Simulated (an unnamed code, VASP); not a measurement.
## RbCl: VASP beside the unnamed code

```
CELL_PARAMETERS angstrom
0.00000 3.32768 3.32768
3.32768 0.00000 3.32768
3.32768 3.32768 0.00000
ATOMIC_POSITIONS crystal
Rb 0.00000 0.00000 0.00000
Cl 0.50000 0.50000 0.50000
```

Change from the starting cell: volume scaled by 1.05, PAW files.

Alike in both runs: task electric field gradients; functional PBE; k mesh 7 × 7 × 7; occupations fermi-dirac, width 0.02 eV; no spin polarisation.

```csv
,VASP,unnamed code
version,VASP 6.6.1,unnamed code
potentials or method,"VASP PAW PBE potentials, release 64 (Rb_sv, Cl)","PAW with the unnamed code's default frozen-core files, scalar-relativistic"
plane-wave cutoff (eV),400,420
valence electrons in the cell,16,16
```

|  | VASP | unnamed code | unnamed code less VASP |
| --- | --- | --- | --- |
| gap on the k mesh at the Fermi level (eV) | 4.89 | 4.89 | +0.003 |
| pressure (GPa) | 0.3 | 0.3 | 0.00 |

Time and hardware:

|  | VASP | unnamed code |
| --- | --- | --- |
| wall time | not given | 3.2 s |
| run on | 1 core | 1 thread |
| processor | Intel Xeon 8259CL | Intel Xeon Platinum 8259CL (Skylake/Cascade Lake) |
| launch command | `mpirun -np 1 vasp_std > vasp.out` | `dft run input.yaml --threads 1 --pin off --max-ram 2048MiB --backend cpu --events-out ev --progress --plain --runs-dir out` |

Each run was timed once on a host shared with other jobs, which can slow it. A time includes anything else that the run computed. The unnamed code was a development build. These times show the scale of the cost.
